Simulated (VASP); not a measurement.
Input of a VASP 6.6.1 run:

The input INCAR:

```
PREC = Accurate
ENCUT = 500
EDIFF = 1E-6
ISMEAR = 0
SIGMA = 0.2
LREAL = F
LASPH = T
NELM = 120
ALGO = Normal
ISIF = 2
LWAVE = F
LCHARG = F
GGA = PE
NBANDS = 28
GGA_COMPAT = F
```

Contents of KPOINTS:

```
Automatic mesh
0
Gamma
  3 3 3
```

The input POSCAR:

```
InSb2As3
1.0
    3.1052721527      1.7928297132      4.2747231109
   -3.1052721527      1.7928297132      4.2747231109
    0.0000000000     -3.5856594265      4.2747231109
In Sb As
1 2 3
Direct
    0.0000000000      0.0000000000      0.0000000000
    0.6296758273      0.6296758273      0.6296758273
    0.3703241727      0.3703241727      0.3703241727
    0.0000000000      0.0000000000      0.5000000000
    0.5000000000      0.0000000000      0.0000000000
    0.0000000000      0.5000000000      0.0000000000
```

Potentials or basis: VASP PAW PBE potentials, release 64 (In_d, Sb, As).

Run with:

```sh
$ cat potpaw_PBE.64/In_d/POTCAR potpaw_PBE.64/Sb/POTCAR potpaw_PBE.64/As/POTCAR > POTCAR
$ mpirun -np 1 vasp_std > vasp.out
```

Predict the band gap on the k mesh.

zero (bands 19 and 20 overlap by 2.94 eV).

Predict the pressure.

0.6 GPa.

Estimate the largest force.

0.075 eV/Å.

Forces on the atoms (eV/Å):
```
In   0.000  0.000  0.000
Sb   0.000  0.000  0.075
Sb   0.000  0.000 -0.075
As   0.000  0.000  0.000
As   0.000  0.000  0.000
As   0.000  0.000  0.000
```

Caveat: the k points lie up to 0.42 Å⁻¹ apart, too coarse for converged energies and pressures of a metal; spin-orbit coupling is left out, which moves the levels of the heavy elements.

The PBE single point behind this (6 atoms in its input) took 25 s (wall time) on one MPI rank of Intel Xeon (Emerald Rapids). The host was shared, so the time is rough.
